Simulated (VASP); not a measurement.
A run of VASP 6.6.1 is set up as follows.

POSCAR

```
LuH3
1.0
   -1.6740810000      1.6740810000      2.7822020000
    1.6740810000     -1.6740810000      2.7822020000
    1.6740810000      1.6740810000     -2.7822020000
Lu H
1 3
Direct
    0.0000000000      0.0000000000      0.0000000000
    0.7500000000      0.2500000000      0.5000000000
    0.2500000000      0.7500000000      0.5000000000
    0.5000000000      0.5000000000      0.0000000000
```

The input INCAR.step1:

```
SYSTEM = LuH3
  PREC = Accurate
  ENCUT = 660
  ISMEAR = 1
  SIGMA = 0.3
  LREAL = .FALSE.
  LASPH = .TRUE.
  NELM = 120
  NBANDS = 22
  GGA = PE
  ALGO = Normal
  EDIFF = 1E-5
  LWAVE = .TRUE.
  LCHARG = .FALSE.
  GGA_COMPAT = .FALSE.
```

Contents of INCAR.step2:

```
SYSTEM = LuH3
  PREC = Accurate
  ENCUT = 660
  EDIFF = 1E-6
  ISMEAR = 1
  SIGMA = 0.3
  LREAL = .FALSE.
  LASPH = .TRUE.
  NELM = 120
  ALGO = Normal
  ISIF = 2
  LWAVE = .FALSE.
  LCHARG = .FALSE.
  METAGGA = R2SCAN
  LMIXTAU = .TRUE.
  NBANDS = 22
  ISTART = 1
  GGA_COMPAT = .FALSE.
```

Contents of KPOINTS:

```
Automatic mesh
0
G
  10 10 10
  0 0 0
```

Potentials or basis: VASP PAW PBE potentials, release 64 (Lu, H).

Run with:

```bash
$ cat potpaw_PBE.64/Lu/POTCAR potpaw_PBE.64/H/POTCAR > POTCAR
$ cp INCAR.step1 INCAR
$ mpirun -np 1 vasp_std > vasp.out
$ cp INCAR.step2 INCAR
$ mpirun -np 1 vasp_std > vasp.out
```

Estimate the pressure.

0.8 GPa.

Predict the band gap on the k mesh.

0.27 eV (least direct gap 0.59 eV).

Caveat: the PAW data sets were made with another functional, which shifts forces and pressure a little; spin-orbit coupling is left out, which moves the levels of the heavy elements. A k mesh can miss the band edges.

The r2SCAN single point behind this (4 atoms in its input) took 6.1 min of wall time on one MPI rank of Intel Xeon (Emerald Rapids). The host was shared, so the time is rough.
